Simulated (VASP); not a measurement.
# CsAs2 in VASP: notebook

CsAs2 is run at these levels: PBE; tasks: single point.

Everything below comes from runs of VASP 6.6.1. Logs are shortened: lines on timing, memory, paths and dates and some standing lists are left out, and cuts for length are marked.

### Step 1. The cell of the first run

The typed cell holds 3 atoms: a = 4.544 Å, b = 4.544 Å, c = 5.816 Å, α = 90.00°, β = 90.00°, γ = 120.00°.

The cell was generated, and may not be a known phase.

### Step 2. Single point, PBE

INCAR reads:

```
SYSTEM = CsAs2
ALGO = Normal ; EDIFF = 1E-7
ENCUT = 520 ; GGA = PE
ISIF = 2 ; ISMEAR = 0
LASPH = .TRUE. ; LCHARG = .TRUE.
LELF = .TRUE. ; LREAL = .FALSE.
LVHAR = .TRUE. ; LWAVE = .FALSE.
NBANDS = 16 ; NELM = 100
PREC = Accurate ; SIGMA = 0.1
```

KPOINTS reads:

```
k-points
0
G
  12 12 8
  0 0 0
```

POSCAR reads:

```
CsAs2
1.0
    4.5444321951      0.0000000000      0.0000000000
   -2.2722160975      3.9355937267      0.0000000000
    0.0000000000      0.0000000000      5.8160442791
Cs As
1 2
Direct
    0.0000000000      0.0000000000      0.5000000000
    0.6666666667      0.3333333333     -0.0000480155
    0.3333333333      0.6666666667      1.0000480155
```

Potentials or basis: VASP PAW PBE potentials, release 64 (Cs_sv, As).

Launch:

```
cat potpaw_PBE.64/Cs_sv/POTCAR potpaw_PBE.64/As/POTCAR > POTCAR
mpirun -np 1 vasp_std > vasp.out
```

OUTCAR:

```text
SYSTEM = CsAs2
   EDIFF = 1E-7
   ENCUT = 520
   GGA = PE
   ISIF = 2
   ISMEAR = 0
   LASPH = .TRUE.
   LREAL = .FALSE.
   NELM = 100
   PREC = Accurate

 ion  position               nearest neighbor table
   1  0.000  0.000  0.500-
   2  0.667  0.333  1.000-   3 2.62   3 2.62   3 2.62
   3  0.333  0.667  0.000-   2 2.62   2 2.62   2 2.62

  LATTYP: Found a hexagonal cell.
 ALAT       =     4.5444321951
 C/A-ratio  =     1.2798175942

  Lattice vectors:

 A1 = (   4.5444321951,   0.0000000000,   0.0000000000)
 A2 = (  -2.2722160975,   3.9355937267,   0.0000000000)
 A3 = (   0.0000000000,   0.0000000000,   5.8160442791)

Analysis of symmetry for initial positions (statically):
=====================================================================
 Subroutine PRICEL returns:
 Original cell was already a primitive cell.

 Routine SETGRP: Setting up the symmetry group for a
 hexagonal supercell.

 Subroutine GETGRP returns: Found 12 space group operations
 (whereof 12 operations were pure point group operations)
 out of a pool of 24 trial point group operations.

The static configuration has the point symmetry D_3d.

Analysis of symmetry for dynamics (positions and initial velocities):
=====================================================================
 Subroutine PRICEL returns:
 Original cell was already a primitive cell.

 Routine SETGRP: Setting up the symmetry group for a
 hexagonal supercell.

 Subroutine GETGRP returns: Found 12 space group operations
 (whereof 12 operations were pure point group operations)
 out of a pool of 24 trial point group operations.

The dynamic configuration has the point symmetry D_3d.

 Subroutine INISYM returns: Found 12 space group operations
 (whereof 12 operations are pure point group operations),
 and found     1 'primitive' translations

----------------------------------------------------------------------------------------

                                     Primitive cell

  volume of cell :     104.0202

  direct lattice vectors                    reciprocal lattice vectors
     4.544432195  0.000000000  0.000000000     0.220049493  0.127045634  0.000000000
    -2.272216097  3.935593727  0.000000000     0.000000000  0.254091268  0.000000000
     0.000000000  0.000000000  5.816044279     0.000000000  0.000000000  0.171938168

  length of vectors
     4.544432195  4.544432195  5.816044279     0.254091268  0.254091268  0.171938168

  position of ions in fractional coordinates (direct lattice)
     0.000000000  0.000000000  0.500000000
     0.666666667  0.333333333  0.999951985
     0.333333333  0.666666667  0.000048015

  ion indices of the primitive-cell ions
   primitive index   ion index
                 1           1
                 2           2
                 3           3

----------------------------------------------------------------------------------------

 KPOINTS: k-points

Automatic generation of k-mesh.
 Grid dimensions read from file:
 generate k-points for:   12   12    8

 Generating k-lattice:

  Cartesian coordinates                     Fractional coordinates (reciprocal lattice)
     0.018337458  0.010587136  0.000000000     0.083333333  0.000000000  0.000000000
     0.000000000  0.021174272  0.000000000     0.000000000  0.083333333  0.000000000
     0.000000000  0.000000000  0.021492271     0.000000000  0.000000000  0.125000000

  Length of vectors
     0.021174272  0.021174272  0.021492271

  Shift w.r.t. Gamma in fractional coordinates (k-lattice)
     0.000000000  0.000000000  0.000000000

 Subroutine IBZKPT returns following result:
 ===========================================

 Found    131 irreducible k-points:

 Following reciprocal coordinates:
            Coordinates               Weight
  0.000000  0.000000  0.000000      1.000000
  0.083333 -0.000000  0.000000      6.000000
  0.166667  0.000000  0.000000      6.000000
  0.250000  0.000000  0.000000      6.000000
  0.333333  0.000000  0.000000      6.000000
  0.416667  0.000000  0.000000      6.000000
[... 16 lines left out ...]
  0.166667  0.000000  0.125000      6.000000
  0.000000  0.166667  0.125000      6.000000
 [... further k-points ...]
   k-points           NKPTS =    131   k-points in BZ     NKDIM =    131   number of bands    NBANDS=     16
   number of dos      NEDOS =    301   number of ions     NIONS =      3
   total plane-waves  NPLWV =  62208
   dimension x,y,z NGX =    36 NGY =   36 NGZ =   48
   dimension x,y,z NGXF=    72 NGYF=   72 NGZF=   96
   ions per type =               1   2
   NGX,Y,Z   is equivalent  to a cutoff of  13.17, 13.17, 13.72 a.u.
   NGXF,Y,Z  is equivalent  to a cutoff of  26.34, 26.34, 27.44 a.u.
 SYSTEM =  CsAs2
   PREC   = accura    normal or accurate (medium, high low for compatibility)
   ISTART =      0    job   : 0-new  1-cont  2-samecut
   ICHARG =      2    charge: 1-file 2-atom 10-const
   ISPIN  =      1    spin polarized calculation?
   LNONCOLLINEAR =      F non collinear calculations
   LSORBIT =      F    spin-orbit coupling
   LASPH  =      T    aspherical Exc in radial PAW
   ENCUT  =  520.0 eV  38.22 Ry    6.18 a.u.   8.45  8.45 10.81*2*pi/ulx,y,z
   NELM   =    100;   NELMIN=  2; NELMDL= -5     # of ELM steps
   EDIFF  = 0.1E-06   stopping-criterion for ELM
   LREAL  =      F    real-space projection
   EDIFFG = 0.1E-05   stopping-criterion for IOM
   NSW    =      0    number of steps for IOM
   IBRION =     -1    ionic relax: 0-MD 1-quasi-New 2-CG
   NFREE  =      0    steps in history (QN), initial steepest desc. (CG)
   ISIF   =      2    stress and relaxation
   ISYM   =      2    0-nonsym 1-usesym 2-fastsym
   POTIM  = 0.5000    time-step for ionic-motion
   TEBEG  =    0.0;   TEEND  =   0.0 temperature during run
   PSTRESS=    0.0 pullay stress
   NELECT =      19.0000    total number of electrons
   NUPDOWN=      -1.0000    fix difference up-down
   EMIN   =  10.00;   EMAX   =-10.00  energy-range for DOS
   EFERMI =   0.00;   METHOD = LEGACY
   ISMEAR =     0;   SIGMA  =   0.10  broadening in eV -4-tet -1-fermi 0-gaus
   EFERMI_NEDOS =   21; number of points for ismear=-14 and -15
   IALGO  =     38    algorithm
   IMIX   =      4    mixing-type and parameters
     AMIX     =   0.40;   BMIX     =  1.00
     AMIX_MAG =   1.60;   BMIX_MAG =  1.00
  volume/ion in A,a.u.               =      34.67       233.99
  Fermi-wavevector in a.u.,A,eV,Ry     =   0.928867  1.755304 11.739022  0.862794
  Thomas-Fermi vector in A             =   2.055089
   LORBIT       =      0    0 simple, 1 ext, 2 COOP (PROOUT), +10 PAW based schemes
   GGA     = PE    functional components
   LHFCALC =     F    Hartree Fock is set to
   AEXX    =    0.0000 exact exchange contribution
   IVDW    =     0    specifies the selected vdW correction
   LEPSILON=     F    determine dielectric tensor
   LRPA    =     F    only Hartree local field effects (RPA)
 non-spin polarized calculation
 Gauss-broadening in eV      SIGMA  =   0.10
  energy-cutoff  :      520.00
  volume of cell :      104.02
 maximum number of plane-waves:      2848
 NGX is ok and might be reduce to    36

 number of electron      19.0000001 magnetization

 Free energy of the ion-electron system (eV)
  ---------------------------------------------------
  ext. energy  EPLUGINS =         0.00000000
  ---------------------------------------------------
  free energy    TOTEN  =       -11.07966168 eV

  energy without entropy =      -11.07616588  energy(sigma->0) =      -11.07791378

 E-fermi :   2.6538     XC(G=0):  -8.3719

 val. band max:        2.6187104207   @ k =   0.0000   0.3333   0.2500
 cond. band min:       2.6965186623   @ k =   0.2500   0.0833   0.5000
 fundamental gap:      0.0778082416
 Fermi energy:         2.6538058090

 k-point     1 :       0.0000    0.0000    0.0000
  band No.  band energies     occupation
      1     -19.5066      2.00000
      2      -9.9900      2.00000
      3      -6.4557      2.00000
      4      -6.1248      2.00000
      5      -6.1248      2.00000
      6      -3.9912      2.00000
[... 8 lines left out ...]
     15       7.4316      0.00000
     16       7.4316      0.00000

 k-point     2 :       0.0833   -0.0000    0.0000
  band No.  band energies     occupation
      1     -19.5032      2.00000
      2      -9.9418      2.00000
      3      -6.4434      2.00000
      4      -6.1604      2.00000
      5      -6.1349      2.00000
      6      -4.2550      2.00000
[... 8 lines left out ...]
     15       7.2483      0.00000
     16       7.5503      0.00000

 k-point     3 :       0.1667    0.0000    0.0000
  band No.  band energies     occupation
      1     -19.4942      2.00000
      2      -9.7992      2.00000
      3      -6.4095      2.00000
      4      -6.2580      2.00000
      5      -6.1624      2.00000
      6      -4.8633      2.00000
[... 8 lines left out ...]
     15       7.7822      0.00000
     16       7.7930      0.00000

 k-point     4 :       0.2500    0.0000    0.0000
  band No.  band energies     occupation
      1     -19.4818      2.00000
      2      -9.5701      2.00000
      3      -6.3996      2.00000
      4      -6.3624      2.00000
      5      -6.1995      2.00000
      6      -5.5615      2.00000
[... 8 lines left out ...]
     15       7.4342      0.00000
     16       8.3059      0.00000
[... 324 lines left out ...]
 k-point    22 :       0.0000    0.0833    0.1250
  band No.  band energies     occupation
      1     -19.5028      2.00000
      2      -9.9597      2.00000
      3      -6.3970      2.00000
      4      -6.1582      2.00000
      5      -6.1336      2.00000
      6      -4.2534      2.00000
[... 8 lines left out ...]
     15       7.2307      0.00000
     16       7.3864      0.00000

 k-point    23 :       0.1667    0.0000    0.1250
  band No.  band energies     occupation
      1     -19.4938      2.00000
      2      -9.8145      2.00000
      3      -6.3847      2.00000
      4      -6.2445      2.00000
      5      -6.1607      2.00000
      6      -4.8630      2.00000
[... 8 lines left out ...]
     15       7.5721      0.00000
     16       7.6453      0.00000

 k-point    24 :       0.0000    0.1667    0.1250
  band No.  band energies     occupation
      1     -19.4938      2.00000
      2      -9.8145      2.00000
      3      -6.3847      2.00000
      4      -6.2445      2.00000
      5      -6.1607      2.00000
      6      -4.8631      2.00000
[... 8 lines left out ...]
     15       7.5723      0.00000
     16       7.6456      0.00000

 [... further k-points ...]

------------------------ aborting loop because EDIFF is reached ----------------------------------------

  FORCE on cell =-STRESS in cart. coord.  units (eV):
  Direction    XX          YY          ZZ          XY          YZ          ZX
  --------------------------------------------------------------------------------------
  -------------------------------------------------------------------------------------
  Total        0.0781232      0.0781232      0.0195372      0.0000000     -0.0000000     -0.0000000
  in kB        1.2032976      1.2032976      0.3009223      0.0000000     -0.0000000     -0.0000000
  external PRESSURE =       0.9025058 kB  Pullay stress =       0.0000000 kB

 VOLUME and BASIS-vectors are now :
 -----------------------------------------------------------------------------
  energy-cutoff  :      520.00
  volume of cell :      104.02
      direct lattice vectors                 reciprocal lattice vectors
     4.544432195  0.000000000  0.000000000     0.220049493  0.127045634  0.000000000
    -2.272216097  3.935593727  0.000000000     0.000000000  0.254091268  0.000000000
     0.000000000  0.000000000  5.816044279     0.000000000  0.000000000  0.171938168

 POSITION                                       TOTAL-FORCE (eV/Angst)
 -----------------------------------------------------------------------------------
      0.00000      0.00000      2.90802        -0.000000      0.000000      0.000000
      2.27222      1.31186      5.81577        -0.000000      0.000000      0.000540
     -0.00000      2.62373      0.00028         0.000000      0.000000     -0.000540
 -----------------------------------------------------------------------------------
    total drift:                               -0.000000      0.000000      0.000000

  FREE ENERGIE OF THE ION-ELECTRON SYSTEM (eV)
  ---------------------------------------------------
  free  energy   TOTEN  =       -11.0796616770 eV

  energy  without entropy=      -11.0761658834  energy(sigma->0) =      -11.07791378
```

Run time: 2 min. Hardware: 1 thread of Intel Xeon Platinum 8488C (Sapphire Rapids), shared host; peak memory 0.38 GiB.

Results:

- Free energy: -11.0797 eV
- Pressure: 0.1 GPa
- Band gap on the k mesh: zero (an odd number of electrons rules out a gap without spin polarisation)

Stress tensor (GPa, compression positive):
```
0.12 0.00 0.00
0.00 0.12 0.00
0.00 0.00 0.03
```

Levels at points of the mesh, in eV from the Fermi level:
```tsv
k point	band 7	band 8	band 9	band 10	band 11	band 12
(0.00, 0.00, 0.00)	-3.01	-3.01	-2.52	1.12	1.34	1.34
(0.50, 0.00, 0.00)	-3.80	-2.18	-1.91	-0.30	2.44	3.81
(0.00, 0.00, 0.50)	-3.46	-2.97	-2.97	0.99	0.99	1.80
(0.50, 0.00, 0.50)	-3.94	-1.60	-1.51	-1.07	3.70	3.98
```

Caveat: spin-orbit coupling is left out, which moves the levels of the heavy elements; an odd number of electrons without spin polarisation forces a metal; a magnetic or distorted state may lie lower.

### Step 3. Single point, PBE

INCAR reads:

```
PREC = Accurate
ENCUT = 500
EDIFF = 1E-6
ISMEAR = 0
SIGMA = 0.1
LREAL = False
LASPH = True
NELM = 120
ALGO = Normal
ISIF = 2
LWAVE = False
LCHARG = False
GGA = PE
NBANDS = 16
GGA_COMPAT = False
```

KPOINTS reads:

```
Automatic mesh
0
Gamma
  12 12 8
```

POSCAR is that of step 2.

Potentials or basis: VASP PAW PBE potentials, release 64 (Cs_sv, As).

Launch:

```
cat potpaw_PBE.64/Cs_sv/POTCAR potpaw_PBE.64/As/POTCAR > POTCAR
mpirun -np 1 vasp_std > vasp.out
```

OUTCAR:

```text
PREC = Accurate
   ENCUT = 500
   EDIFF = 1E-6
   ISMEAR = 0
   LREAL = False
   LASPH = True
   NELM = 120
   ISIF = 2
   GGA = PE

 ion  position               nearest neighbor table
   1  0.000  0.000  0.500-
   2  0.667  0.333  1.000-   3 2.62   3 2.62   3 2.62
   3  0.333  0.667  0.000-   2 2.62   2 2.62   2 2.62

  LATTYP: Found a hexagonal cell.
 ALAT       =     4.5444321951
 C/A-ratio  =     1.2798175942

  Lattice vectors:

 A1 = (   4.5444321951,   0.0000000000,   0.0000000000)
 A2 = (  -2.2722160975,   3.9355937267,   0.0000000000)
 A3 = (   0.0000000000,   0.0000000000,   5.8160442791)

Analysis of symmetry for initial positions (statically):
=====================================================================
 Subroutine PRICEL returns:
 Original cell was already a primitive cell.

 Routine SETGRP: Setting up the symmetry group for a
 hexagonal supercell.

 Subroutine GETGRP returns: Found 12 space group operations
 (whereof 12 operations were pure point group operations)
 out of a pool of 24 trial point group operations.

The static configuration has the point symmetry D_3d.

Analysis of symmetry for dynamics (positions and initial velocities):
=====================================================================
 Subroutine PRICEL returns:
 Original cell was already a primitive cell.

 Routine SETGRP: Setting up the symmetry group for a
 hexagonal supercell.

 Subroutine GETGRP returns: Found 12 space group operations
 (whereof 12 operations were pure point group operations)
 out of a pool of 24 trial point group operations.

The dynamic configuration has the point symmetry D_3d.

 Subroutine INISYM returns: Found 12 space group operations
 (whereof 12 operations are pure point group operations),
 and found     1 'primitive' translations

----------------------------------------------------------------------------------------

[... 115 lines left out ...]
  volume/ion in A,a.u.               =      34.67       233.99
  Fermi-wavevector in a.u.,A,eV,Ry     =   0.928867  1.755304 11.739022  0.862794
  Thomas-Fermi vector in A             =   2.055089
   LORBIT       =      0    0 simple, 1 ext, 2 COOP (PROOUT), +10 PAW based schemes
   GGA     = PE    functional components
   LHFCALC =     F    Hartree Fock is set to
   AEXX    =    0.0000 exact exchange contribution
   IVDW    =     0    specifies the selected vdW correction
   LEPSILON=     F    determine dielectric tensor
   LRPA    =     F    only Hartree local field effects (RPA)
 non-spin polarized calculation
 Gauss-broadening in eV      SIGMA  =   0.10
  energy-cutoff  :      500.00
  volume of cell :      104.02
 maximum number of plane-waves:      2669
 NGX is ok and might be reduce to    36

 number of electron      18.9999998 magnetization

 Free energy of the ion-electron system (eV)
  ---------------------------------------------------
  ext. energy  EPLUGINS =         0.00000000
  ---------------------------------------------------
  free energy    TOTEN  =       -11.07961238 eV

  energy without entropy =      -11.07611753  energy(sigma->0) =      -11.07786495

 E-fermi :   2.6534     XC(G=0):  -8.3721

 val. band max:        2.6183381774   @ k =   0.0000   0.3333   0.2500
 cond. band min:       2.6961411980   @ k =   0.2500   0.0833   0.5000
 fundamental gap:      0.0778030206
 Fermi energy:         2.6534104696

 k-point     1 :       0.0000    0.0000    0.0000
  band No.  band energies     occupation
      1     -19.5060      2.00000
      2      -9.9906      2.00000
      3      -6.4554      2.00000
      4      -6.1243      2.00000
      5      -6.1243      2.00000
      6      -3.9919      2.00000
[... 433 lines left out ...]
      3      -6.3844      2.00000
      4      -6.2441      2.00000
      5      -6.1603      2.00000
      6      -4.8638      2.00000
[... 8 lines left out ...]
     15       7.5722      0.00000
     16       7.6457      0.00000

 [... further k-points ...]

------------------------ aborting loop because EDIFF is reached ----------------------------------------

  FORCE on cell =-STRESS in cart. coord.  units (eV):
  Direction    XX          YY          ZZ          XY          YZ          ZX
  --------------------------------------------------------------------------------------
  -------------------------------------------------------------------------------------
  Total        0.0789456      0.0789456      0.0219797      0.0000000      0.0000000     -0.0000000
  in kB        1.2159648      1.2159648      0.3385437      0.0000000      0.0000000     -0.0000000
  external PRESSURE =       0.9234911 kB  Pullay stress =       0.0000000 kB

 VOLUME and BASIS-vectors are now :
 -----------------------------------------------------------------------------
  energy-cutoff  :      500.00
  volume of cell :      104.02
      direct lattice vectors                 reciprocal lattice vectors
     4.544432195  0.000000000  0.000000000     0.220049493  0.127045634  0.000000000
    -2.272216097  3.935593727  0.000000000     0.000000000  0.254091268  0.000000000
     0.000000000  0.000000000  5.816044279     0.000000000  0.000000000  0.171938168

 POSITION                                       TOTAL-FORCE (eV/Angst)
 -----------------------------------------------------------------------------------
      0.00000      0.00000      2.90802        -0.000000      0.000000      0.000000
      2.27222      1.31186      5.81577        -0.000000      0.000000      0.000539
     -0.00000      2.62373      0.00028         0.000000     -0.000000     -0.000539
 -----------------------------------------------------------------------------------
    total drift:                               -0.000000      0.000000      0.000000

  FREE ENERGIE OF THE ION-ELECTRON SYSTEM (eV)
  ---------------------------------------------------
  free  energy   TOTEN  =       -11.0796123767 eV

  energy  without entropy=      -11.0761175305  energy(sigma->0) =      -11.07786495
```

stdout:

```text
POSCAR found type information on POSCAR CsAs
 POSCAR found :  2 types and       3 ions
 scaLAPACK will be used
 LDA part: xc-table for (Slater+PW92), standard interpolation
 POSCAR, INCAR and KPOINTS ok, starting setup
 FFT: planning ... GRIDC
 FFT: planning ... GRID_SOFT
 FFT: planning ... GRID
 WAVECAR not read
 entering main loop
```

Run time: 2.9 min. Hardware: 1 thread of Intel Xeon (Emerald Rapids), shared host; peak memory 0.36 GiB.

Results:

* Free energy: -11.0796 eV
* Pressure: 0.1 GPa
* Band gap on the k mesh: zero (an odd number of electrons rules out a gap without spin polarisation)

Stress tensor (GPa, compression positive):
```
0.12 0.00 0.00
0.00 0.12 0.00
0.00 0.00 0.03
```

Caveat: spin-orbit coupling is left out, which moves the levels of the heavy elements; an odd number of electrons without spin polarisation forces a metal; a magnetic or distorted state may lie lower.

The gap in the log of VASP goes by the Fermi energy; the results here count the filled bands.